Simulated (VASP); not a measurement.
Write the native input for VASP 6.6.1 that does the following.

- Task: single point
- Functional: r2SCAN
- Potentials or basis: VASP PAW PBE potentials, release 64 (Al, Ga_d, N)
- Cutoff: 520 eV
- k mesh: 8 × 8 × 6
- Occupations: gaussian, width 0.02 eV
- Spin: no spin polarisation
- Dipole correction: no
- Further INCAR settings: ALGO = Normal; EDIFF = 1e-06; NBANDS = 21

AlGaN2:

```
Al Ga N
1.0
     3.26407    0.00000    0.00000
     0.00000    3.15332    0.00000
     0.00000    0.00000    4.31114
Al Ga N
1 1 2
Direct
  0.50000 0.50000 0.49781
  0.00000 0.00000 0.99737
  0.50000 0.00000 0.74078
  0.00000 0.50000 0.26404
```

This cell differs from its parent crystal: uniaxial strain along a: +4.0 %, then relaxed in part.

One way to write it, as run:

POSCAR

```
AlGaN2
1.0
    3.2640674822      0.0000000000      0.0000000000
    0.0000000000      3.1533174938      0.0000000000
    0.0000000000      0.0000000000      4.3111410009
Al Ga N
1 1 2
Direct
    0.5000000000      0.5000000000      0.4978117579
    0.0000000000      0.0000000000     -0.0026301890
    0.5000000000      0.0000000000      0.7407768967
    0.0000000000      0.5000000000      0.2640415344
```

INCAR.step1

```
  PREC = Accurate
  ENCUT = 520
  ISMEAR = 0
  SIGMA = 0.02
  LREAL = False
  LASPH = True
  NELM = 80
  NBANDS = 21
  GGA = PE
  ALGO = Normal
  EDIFF = 1E-4
  LWAVE = True
  LCHARG = False
```

INCAR.step2

```
  PREC = Accurate
  ENCUT = 520
  EDIFF = 1E-6
  ISMEAR = 0
  SIGMA = 0.02
  LREAL = False
  LASPH = True
  NELM = 80
  ALGO = Normal
  ISIF = 2
  LWAVE = False
  LCHARG = True
  METAGGA = R2SCAN
  LMIXTAU = True
  LELF = True
  LVHAR = True
  NBANDS = 21
  ISTART = 1
```

KPOINTS

```
regular mesh
0
Gamma
  8 8 6
```

Potentials or basis: VASP PAW PBE potentials, release 64 (Al, Ga_d, N).

The run is started by

```console
$ cat potpaw_PBE.64/Al/POTCAR potpaw_PBE.64/Ga_d/POTCAR potpaw_PBE.64/N/POTCAR > POTCAR
$ cp INCAR.step1 INCAR
$ mpirun -np 1 vasp_std > vasp.out
$ cp INCAR.step2 INCAR
$ mpirun -np 1 vasp_std > vasp.out
```

It gave:

```json
{
  "Pressure": "-3.5 GPa",
  "Largest force": "0.094 eV/Å",
  "Band gap on the k mesh": "3.13 eV, direct"
}
```

Caveat: the cell differs from its parent crystal (uniaxial strain along a: +4.0 %, then relaxed in part); the PAW data sets were made with another functional, which shifts forces and pressure a little.

It took 2.5 min on 1 thread of Intel(R) Xeon(R) Platinum 8375C CPU @ 2.90GHz (Ice Lake) (shared host), peak memory 0.22 GiB.
